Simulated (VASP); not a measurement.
Sr3ZnGa2:

```
Sr Zn Ga
1.0
     6.49350    0.00000    0.00000
    -3.24675    5.62354    0.00000
     0.00000    0.00000    3.95401
Sr Zn Ga
3 1 2
Direct
  0.50000 0.00000 0.50000
  0.50000 0.50000 0.50000
  0.00000 0.50000 0.50000
  0.00000 0.00000 0.00000
  0.33333 0.66667 0.00000
  0.66667 0.33333 0.00000
```

* Program: VASP 6.6.1
* Task: relaxation of cell and atoms
* Functional: PBE
* Potentials or basis: VASP PAW PBE potentials, release 64 (Sr_sv, Zn, Ga_d)
* Cutoff: 600 eV
* k mesh: 3 × 3 × 4
* Occupations: gaussian, width 0.1 eV
* Spin: no spin polarisation

At the start: pressure 22.0 GPa; volume 24.06 Å³/atom.

Q: How do energy, volume and symmetry change on relaxing?

A: Over 11 steps the energy falls by 777.3 meV/atom and the volume is 41.93 Å³/atom (+74.2 %); space group P6/mmm (No. 191, to 0.1 Å) before and after.

Step by step:
```csv
step,energy change (eV),largest force (eV/Å),pressure (GPa),volume (Å³)
1,0.0000,0.0000,21.96,144.39
2,-4.4755,0.0000,0.80,224.28
3,-4.4824,0.0000,0.24,230.17
4,-4.4825,0.0000,0.41,228.20
5,-4.5624,0.0000,0.35,232.19
6,-4.6591,0.0000,0.25,243.55
7,-4.6596,0.0000,0.27,244.22
8,-4.6602,0.0000,0.28,245.54
9,-4.6584,0.0000,0.28,248.13
10,-4.6602,0.0000,0.28,246.38
11,-4.6636,0.0000,-0.09,251.56
```

Final structure:
```
CELL_PARAMETERS angstrom
7.96072 0.00000 0.00000
-3.98036 6.89418 0.00000
0.00000 0.00000 4.58366
ATOMIC_POSITIONS crystal
Sr 0.50000 0.00000 0.50000
Sr 0.50000 0.50000 0.50000
Sr 0.00000 0.50000 0.50000
Zn 0.00000 0.00000 0.00000
Ga 0.33333 0.66667 0.00000
Ga 0.66667 0.33333 0.00000
```

Caveat: the k points lie up to 0.34 Å⁻¹ apart in the final cell, too coarse for converged energies and pressures of a metal; the volume moved by over 15 % at a fixed basis, so the end points are rough.

The PBE cell relaxation behind this (6 atoms in its input) took 20 min (wall time) on one MPI rank of AMD EPYC 9R45 (Zen 5). The command was `mpirun -np 1 vasp_std > vasp.out`. The host was shared with other jobs, which can slow a run.
